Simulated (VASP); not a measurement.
# Co (P6_3/mmc) in VASP: a series of runs, part 2 of 2

VASP 6.6.1.

## (3) Single point, PBEsol, collinear spin, ferromagnetic start (9.10 Å³/atom)

This run uses another cell than the first one, of 9.10 Å³/atom.

The input, INCAR:

```
SYSTEM = Co
PREC = Accurate ; ENCUT = 520
EDIFF = 1E-7 ; ISMEAR = -1
SIGMA = 0.05 ; LREAL = .FALSE.
LASPH = .TRUE. ; NELM = 150
ALGO = Normal ; ISIF = 2
LWAVE = .FALSE. ; LCHARG = .FALSE.
ISPIN = 2 ; MAGMOM = 1.634 1.634
LORBIT = 11 ; LMAXMIX = 4
GGA = PS ; NBANDS = 20
```

The input, KPOINTS:

```
Automatic mesh
0
G
  24 24 13
  0 0 0
```

The input, POSCAR:

```
Co
1.0
    2.3515049789      0.0000000000      0.0000000000
   -1.1757524894      2.0364630489      0.0000000000
    0.0000000000      0.0000000000      3.8020647594
Co
2
Direct
    0.3333333333      0.6666666667      0.2500000000
    0.6666666667      0.3333333333      0.7500000000
```

Potentials or basis: VASP PAW PBE potentials, release 64 (Co).

The run is started by

```bash
cat potpaw_PBE.64/Co/POTCAR > POTCAR
mpirun -np 1 vasp_std > vasp.out
```

OUTCAR:

```text
SYSTEM = Co
   PREC = Accurate
   ENCUT = 520
   EDIFF = 1E-7
   ISMEAR = -1
   LREAL = .FALSE.
   LASPH = .TRUE.
   NELM = 150
   ISIF = 2
   ISPIN = 2
   LORBIT = 11
   GGA = PS

 ion  position               nearest neighbor table
   1  0.333  0.667  0.250-   2 2.34   2 2.34   2 2.34   2 2.34   2 2.34   2 2.34
   2  0.667  0.333  0.750-   1 2.34   1 2.34   1 2.34   1 2.34   1 2.34   1 2.34

  LATTYP: Found a hexagonal cell.
 ALAT       =     2.3515049789
 C/A-ratio  =     1.6168644309

  Lattice vectors:

 A1 = (   2.3515049789,   0.0000000000,   0.0000000000)
 A2 = (  -1.1757524894,   2.0364630489,   0.0000000000)
[... 1321 lines left out ...]

 VOLUME and BASIS-vectors are now :
 -----------------------------------------------------------------------------
  energy-cutoff  :      520.00
  volume of cell :       18.21
      direct lattice vectors                 reciprocal lattice vectors
     2.351504979  0.000000000  0.000000000     0.425259572  0.245523728  0.000000000
    -1.175752489  2.036463049  0.000000000     0.000000000  0.491047456  0.000000000
     0.000000000  0.000000000  3.802064759     0.000000000  0.000000000  0.263014984

 POSITION                                       TOTAL-FORCE (eV/Angst)
 -----------------------------------------------------------------------------------
     -0.00000      1.35764      0.95052        -0.000000     -0.000000      0.000000
      1.17575      0.67882      2.85155         0.000000      0.000000      0.000000
 -----------------------------------------------------------------------------------
    total drift:                               -0.000000      0.000000     -0.000000

  FREE ENERGIE OF THE ION-ELECTRON SYSTEM (eV)
  ---------------------------------------------------
  free  energy   TOTEN  =       -15.1966124938 eV

  energy  without entropy=      -15.1818960528  energy(sigma->0) =      -15.18925427

 total charge

# of ion       s       p       d       tot
------------------------------------------
    1        0.571   0.699   7.408   8.679
    2        0.571   0.699   7.408   8.679
--------------------------------------------------
tot          1.142   1.398  14.817  17.357

 magnetization (x)

# of ion       s       p       d       tot
------------------------------------------
    1       -0.016  -0.051   1.508   1.441
    2       -0.016  -0.051   1.508   1.441
--------------------------------------------------
tot         -0.032  -0.102   3.015   2.881
```

OSZICAR:

```text
N       E                     dE             d eps       ncg     rms          rms(c)
DAV:   1     0.819818783891E+02    0.81982E+02   -0.78353E+03 37000   0.124E+03
DAV:   2    -0.129600363060E+02   -0.94942E+02   -0.85136E+02 34660   0.221E+02
DAV:   3    -0.175312490395E+02   -0.45712E+01   -0.43878E+01 38476   0.575E+01
DAV:   4    -0.175995628902E+02   -0.68314E-01   -0.68255E-01 41880   0.624E+00
DAV:   5    -0.176016343549E+02   -0.20715E-02   -0.20713E-02 39908   0.106E+00    0.193E+01
DAV:   6    -0.154460910463E+02    0.21555E+01   -0.58891E+00 39548   0.540E+01    0.555E+00
DAV:   7    -0.152337473337E+02    0.21234E+00   -0.71956E-01 42644   0.164E+01    0.402E+00
DAV:   8    -0.152062505975E+02    0.27497E-01   -0.14421E-02 49252   0.128E+00    0.240E+00
DAV:   9    -0.151963575433E+02    0.98931E-02   -0.33860E-03 51840   0.919E-01    0.556E-01
DAV:  10    -0.151963506256E+02    0.69177E-05   -0.32931E-04 40724   0.205E-01    0.258E-01
DAV:  11    -0.151966278364E+02   -0.27721E-03   -0.10604E-04 50760   0.206E-01    0.439E-02
DAV:  12    -0.151966167100E+02    0.11126E-04   -0.13967E-05 40240   0.366E-02    0.273E-02
DAV:  13    -0.151966157579E+02    0.95206E-06   -0.29208E-06 43784   0.290E-02    0.235E-02
DAV:  14    -0.151966129707E+02    0.27873E-05   -0.78878E-07 42888   0.137E-02    0.471E-03
DAV:  15    -0.151966125197E+02    0.45099E-06   -0.61056E-08 23124   0.342E-03    0.630E-04
DAV:  16    -0.151966124938E+02    0.25907E-07   -0.50891E-09 17928   0.681E-04
   1 F= -.15196612E+02 E0= -.15189254E+02  d E =-.147164E-01  mag=     2.9138
```

stdout:

```text
POSCAR found type information on POSCAR Co
 POSCAR found :  1 types and       2 ions
 scaLAPACK will be used
 -----------------------------------------------------------------------------
|                                                                             |
|                                                                             |
|     You enforced a specific xc type in the INCAR file but a different       |
|     I HOPE YOU KNOW WHAT YOU ARE DOING!                                     |
|                                                                             |
 -----------------------------------------------------------------------------

 LDA part: xc-table for (Slater+PW92), standard interpolation
 POSCAR, INCAR and KPOINTS ok, starting setup
 FFT: planning ... GRIDC
 FFT: planning ... GRID_SOFT
 FFT: planning ... GRID
 WAVECAR not read
 entering main loop
```

Run time: 4.9 min. Hardware: 1 thread of Intel Xeon 8481C, shared host; peak memory 0.32 GiB.

Results:

```
Free energy                                           : -15.1966 eV
Pressure                                              : 41.7 GPa
Net moment                                            : 2.91 μB per cell
Site moments                                          : Co +1.44 μB
Valence electrons inside the program's atomic spheres : Co 8.68
```

Levels at points of the mesh, in eV from the Fermi level:
Spin up:
```tsv
k point	band 7	band 8	band 9	band 10	band 11	band 12	band 13	band 14
(0.00, 0.00, 0.00)	-2.40	-1.93	-1.93	-0.48	-0.48	-0.19	8.09	23.40
(0.50, 0.00, 0.00)	-2.29	-0.30	-0.17	-0.10	1.90	4.33	11.19	12.07
```
Spin down:
```csv
k point,band 4,band 5,band 6,band 7,band 8,band 9,band 10,band 11
"(0.00, 0.00, 0.00)",-1.36,-1.36,-0.89,-0.89,-0.35,-0.35,-0.12,1.22
"(0.50, 0.00, 0.00)",-2.19,-1.57,-1.41,-0.88,1.40,1.56,1.61,3.11
```

Caveat: the cell stands under pressure; the PAW data sets were made with another functional, which shifts forces and pressure a little.
